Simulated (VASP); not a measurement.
## Cd4S3: single point with PBE

Cd4S3:

```
Cd S
1.0
     4.17230   -0.00043   -0.06129
    -2.08585    3.61393    0.01363
    -1.87160   -1.14298   13.19904
Cd S
4 3
Direct
  0.93088 0.96537 0.44863
  0.42361 0.21092 0.18471
  0.76982 0.38562 0.70929
  0.28131 0.14058 0.97450
  0.64226 0.32125 0.51620
  0.80357 0.90112 0.25527
  0.14855 0.07513 0.77780
```

* Program: VASP 6.6.1
* Task: single point
* Functional: PBE
* Potentials or basis: VASP PAW PBE potentials, release 64 (Cd, S)
* Cutoff: 500 eV
* k mesh: 8 × 8 × 2
* Occupations: gaussian, width 0.02 eV
* Spin: no spin polarisation

```
Pressure               : 0.2 GPa
Largest force          : 0.009 eV/Å
Band gap on the k mesh : 0.80 eV (least direct gap 0.94 eV)
```

Forces on the atoms (eV/Å):
```
Cd   0.000  0.000 -0.001
Cd   0.000  0.000 -0.008
Cd   0.001  0.001  0.002
Cd   0.002  0.001  0.009
S    0.000  0.000 -0.001
S   -0.001 -0.001 -0.003
S   -0.002 -0.001  0.003
```

Stress tensor (GPa, compression positive):
```
0.23 0.00 0.00
0.00 0.22 0.00
0.00 0.00 0.30
```

Levels at points of the mesh, in eV from the valence-band top:
```
           k point  band 30  band 31  band 32  band 33  band 34  band 35  band 36  band 37
(0.00, 0.00, 0.00)    -0.64    -0.64    -0.33    -0.32     1.80     1.93     2.62     4.43
(0.50, 0.00, 0.00)    -1.63    -1.45    -1.07    -0.29     1.62     3.05     3.28     3.73
(0.00, 0.50, 0.00)    -1.52    -1.49    -1.05    -0.13     1.47     2.79     3.50     3.84
(0.50, 0.50, 0.00)    -1.51    -1.49    -1.05    -0.13     1.47     2.79     3.50     3.84
(0.00, 0.00, 0.50)    -0.62    -0.34    -0.34    -0.14     0.80     2.48     2.64     4.55
(0.50, 0.00, 0.50)    -1.52    -1.49    -1.05    -0.13     1.47     2.78     3.50     3.84
(0.00, 0.50, 0.50)    -1.62    -1.45    -1.07    -0.29     1.62     3.05     3.28     3.73
(0.50, 0.50, 0.50)    -1.62    -1.45    -1.07    -0.29     1.62     3.05     3.27     3.73
```

Run time: 21 min on 1 thread of Intel Xeon 8259CL (shared host), peak memory 0.5 GiB.

A k mesh can miss the band edges.
